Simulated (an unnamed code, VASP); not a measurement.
## MgBe2F4 in VASP and in the unnamed code

```
CELL_PARAMETERS angstrom
3.05167 -4.78147 0.00000
3.05167 4.78147 0.00000
0.00000 0.00000 6.50138
ATOMIC_POSITIONS crystal
Mg 0.00000 0.50000 0.00000
Mg 0.50000 0.00000 0.00000
Be 0.75000 0.25000 0.40010
Be 0.25000 0.75000 0.59990
Be 0.00000 0.00000 0.00000
Be 0.50000 0.50000 0.00000
F 0.00000 0.50000 0.50000
F 0.50000 0.00000 0.50000
F 0.88574 0.11426 0.25816
F 0.61426 0.38574 0.25816
F 0.11426 0.88574 0.74184
F 0.38574 0.61426 0.74184
F 0.25000 0.25000 0.00000
F 0.75000 0.75000 0.00000
```

Alike in both runs: functional PBE; k mesh 4 × 4 × 4; occupations gaussian, width 0.1 eV; no spin polarisation.

The unnamed code relaxed the structure, and its values are those at the end. VASP's run is a single point on that final structure, the one shown.

|  | VASP | unnamed code |
| --- | --- | --- |
| version | VASP 6.6.1 | unnamed code |
| potentials or method | VASP PAW PBE potentials, release 64 (Mg, Be, F) | scalar-relativistic, plane waves, PAW |
| plane-wave cutoff (eV) | 520 | 420 |
| valence electrons in the cell | 68 | 84 |

|  | VASP | unnamed code | unnamed code less VASP |
| --- | --- | --- | --- |
| gap on the k mesh at the Fermi level (eV) | 0.46 | 0.45 | -0.002 |
| least direct gap on the mesh (eV) | 0.46 | 0.45 | -0.002 |
| pressure (GPa) | 0.0 | 0.2 | +0.16 |
| rms of the force components (eV/Å) | 0.025 | 0.006 | -0.0186 |

VASP's potentials hold 68 valence electrons a cell and the unnamed code's 84, so a difference there can come from the potentials and not from the codes.

Time and hardware:

|  | VASP | unnamed code |
| --- | --- | --- |
| wall time | not given | 6.3 min |
| run on | 1 core | 1 thread |
| processor | AMD EPYC 7R43 (Zen 3) | Intel Xeon at 2.7 GHz |
| launch command | `mpirun -np 1 vasp_std > vasp.out` | `dft run input.yaml --threads 1 --pin off --max-ram 2560MiB --backend cpu --events-out ev --progress --plain --runs-dir out` |

Each time is that of a single run on a shared host, so it is rough. The unnamed code's time covers its whole relaxation, of 24 steps. The unnamed code was a development build.
